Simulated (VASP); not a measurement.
The system is Al3Si2F.

```
CELL_PARAMETERS angstrom
4.77668 0.00000 0.00000
0.00000 4.77668 0.00000
0.00000 0.00000 4.34792
ATOMIC_POSITIONS crystal
Al 0.00000 0.50000 0.50000
Al 0.50000 0.00000 0.50000
Al 0.50000 0.50000 0.50000
Si 0.00000 0.50000 0.00000
Si 0.50000 0.00000 0.00000
F 0.50000 0.50000 0.00000
```

The cell was generated, and may not be a known phase.

| Quantity | Value |
| --- | --- |
| Program | VASP 6.6.1 |
| Task | relaxation of cell and atoms |
| Functional | PBE |
| Potentials or basis | VASP PAW PBE potentials, release 64 (Al, Si, F) |
| Cutoff | 600 eV |
| k mesh | 3 × 3 × 3 |
| Occupations | gaussian, width 0.15 eV |
| Spin | no spin polarisation |

At the start: pressure 22.8 GPa; volume 16.53 Å³/atom.

Question: How do energy, volume and symmetry change on relaxing?

Answer: Over 6 steps the energy falls by 286.6 meV/atom and the volume is 20.53 Å³/atom (+24.1 %); space group P4/mmm (No. 123, to 0.1 Å) before and after.

The path:
```
step  energy change (eV)  largest force (eV/Å)  pressure (GPa)  volume (Å³)
   1              0.0000                0.0000           22.83        99.21
   2             -1.2342                0.0000           -4.60       136.04
   3             -1.6874                0.0000            0.89       119.57
   4             -1.6873                0.0000            1.15       119.15
   5             -1.7150                0.0000            0.44       121.44
   6             -1.7195                0.0000            0.07       123.15
```

Final structure:
```cif
data_structure
_symmetry_space_group_name_H-M 'P 1'
_symmetry_Int_Tables_number 1
_cell_length_a 5.0364
_cell_length_b 5.0364
_cell_length_c 4.8552
_cell_angle_alpha 90.000
_cell_angle_beta 90.000
_cell_angle_gamma 90.000
_cell_volume 123.15
loop_
_atom_site_label
_atom_site_type_symbol
_atom_site_fract_x
_atom_site_fract_y
_atom_site_fract_z
_atom_site_occupancy
Al1 Al 0.00000 0.50000 0.50000 1
Al2 Al 0.50000 0.00000 0.50000 1
Al3 Al 0.50000 0.50000 0.50000 1
Si1 Si 0.00000 0.50000 0.00000 1
Si2 Si 0.50000 0.00000 0.00000 1
F1 F 0.50000 0.50000 0.00000 1
```

Caveat: the k points lie up to 0.43 Å⁻¹ apart in the final cell, too coarse for converged energies and pressures of a metal; the volume moved by over 15 % at a fixed basis, so the end points are rough.

Timing: the PBE cell relaxation behind this (6 atoms in its input) took 88 s of wall time on one MPI rank of Intel Xeon (Emerald Rapids). Command: `mpirun -np 1 vasp_std > vasp.out`. The host was shared with other jobs, which can slow a run.
